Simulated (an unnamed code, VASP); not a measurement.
## Two plane-wave programs on B2AsH2

The input INCAR:

```
  PREC = Accurate
  ENCUT = 600
  EDIFF = 1E-6
  ISMEAR = 0
  SIGMA = 0.1
  LREAL = False
  LASPH = True
  NELM = 100
  ALGO = Normal
  ISIF = 3
  LWAVE = False
  LCHARG = False
  GGA = PE
  IBRION = 2
  NSW = 90
  EDIFFG = -0.04
```

Contents of KPOINTS:

```
regular mesh
0
Gamma
  6 6 4
```

Contents of POSCAR:

```
B2AsH2
1.0
    4.3704900700      0.0000000000      0.0000000000
   -2.1852450400      3.7849554300      0.0000000000
    0.0000000000      0.0000000000      3.9556981300
B H As
2 2 1
Direct
    0.3333333300      0.6666666700      0.5000000000
    0.6666666700      0.3333333300      0.5000000000
    0.0000000000      0.0000000000      0.1417889800
    0.0000000000      0.0000000000      0.8582110200
    0.0000000000      0.0000000000      0.5000000000
```

Input for the unnamed code:

```yaml
crystal:
  lattice:
    - [4.37049007, 0.0, 0.0]
    - [-2.18524504, 3.78495543, 0.0]
    - [0.0, 0.0, 3.95569813]
  atoms:
    - { symbol: B, position: [0.33333333, 0.66666667, 0.5] }
    - { symbol: B, position: [0.66666667, 0.33333333, 0.5] }
    - { symbol: H, position: [0.0, 0.0, 0.14178898] }
    - { symbol: H, position: [0.0, 0.0, 0.85821102] }
    - { symbol: As, position: [0.0, 0.0, 0.5] }
basis:
  ecutwfc: 420
kpoints:
  mp_grid: { grid: [6, 6, 4] }
hamiltonian:
  xc: pbe
scf:
  occupations: { method: gaussian, width: 0.1 }
  lower_state_search: "off"
output:
  forces: true
  stress: true
  eigenvalues: true
relax:
  adjacent_minimum: "off"
  f_tol: 0.04
  max_steps: 70
  cell: { stress_tol: 0.4 }
```

Alike in both runs: task relaxation of cell and atoms; functional PBE; k mesh 6 × 6 × 4; occupations gaussian, width 0.1 eV; no spin polarisation.

|  | VASP | unnamed code |
| --- | --- | --- |
| version | VASP 6.6.1 | unnamed code |
| potentials or method | VASP PAW PBE potentials, release 64 (B, H, As), cutoff 600 eV | scalar-relativistic, plane waves, PAW |
| valence electrons in the cell | 13 | 23 |

```csv
,VASP,unnamed code,unnamed code less VASP
"gap on the k mesh at the Fermi level, each at its own relaxed structure (eV)",none,none,-
relaxed volume (Å³/atom),16.11,18.41,+2.309
relaxed cell length with the largest relative difference (Å),6.486,7.403,+0.9171
```

A gap of «none» marks a metal or a gap that the smearing closes. One of these differences is far larger than is usual between the two programs; its cause wasn't traced. VASP's potentials hold 13 valence electrons a cell and the unnamed code's 23, so a difference there can come from the potentials and not from the codes.

The k mesh is coarse, so the values compare programs but aren't converged. Noted on VASP's run: the volume moved by over 15 %.

Run times:

- unnamed code: 120 s of wall time on 1 thread of an Intel Xeon at 2.5 GHz (Skylake/Cascade Lake), started by `dft run input.yaml --threads 1 --pin off --max-ram 2560MiB --backend cpu --events-out ev --progress --plain --runs-dir out`.

Each run was timed once on a host shared with other jobs, which can slow it. The unnamed code's time covers its whole relaxation, of 27 steps. The unnamed code was a development build.
